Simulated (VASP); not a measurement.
The system is Cs2As.

```xyz
3
Lattice="0.0000 3.7920 3.7920 3.7920 0.0000 3.7920 3.7920 3.7920 0.0000" Properties=species:S:1:pos:R:3 pbc="T T T"
Cs    1.8960    1.8960    1.8960
Cs    5.6880    5.6880    5.6880
As    0.0000    0.0000    0.0000
```

* Program: VASP 6.6.1
* Task: relaxation of cell and atoms
* Functional: PBEsol
* Potentials or basis: VASP PAW PBE potentials, release 64 (Cs_sv, As)
* Cutoff: 500 eV
* k mesh: 4 × 4 × 4
* Occupations: fermi-dirac, width 0.0902 eV
* Spin: no spin polarisation

At the start: pressure 7.0 GPa; volume 36.35 Å³/atom.

How do energy, volume and symmetry change on relaxing?

Over 5 steps the energy falls by 226.4 meV/atom and the volume is 50.17 Å³/atom (+38.0 %); space group Fm-3m (No. 225, to 0.1 Å) before and after.

Step by step:
| step | energy change (eV) | largest force (eV/Å) | pressure (GPa) | volume (Å³) |
| --- | --- | --- | --- | --- |
| 1 | 0.0000 | 0.0000 | 7.05 | 109.05 |
| 2 | -0.6269 | 0.0000 | 1.31 | 136.28 |
| 3 | -0.6734 | 0.0000 | 0.39 | 145.33 |
| 4 | -0.6791 | 0.0000 | 0.05 | 149.62 |
| 5 | -0.6792 | 0.0000 | -0.02 | 150.52 |

Final structure:
```
Cs As
1.0
     0.00000    4.22206    4.22206
     4.22206    0.00000    4.22206
     4.22206    4.22206    0.00000
Cs As
2 1
Direct
  0.25000 0.25000 0.25000
  0.75000 0.75000 0.75000
  0.00000 0.00000 0.00000
```

Caveat: the volume moved by over 15 % at a fixed basis, so the end points are rough; the PAW data sets were made with another functional, which shifts forces and pressure a little.

Time and hardware: the PBEsol cell relaxation behind this (3 atoms in its input) took 83 s on one MPI rank of Intel Xeon 8481C. Command: `mpirun -np 1 vasp_std > vasp.out`. The host was shared with other jobs.
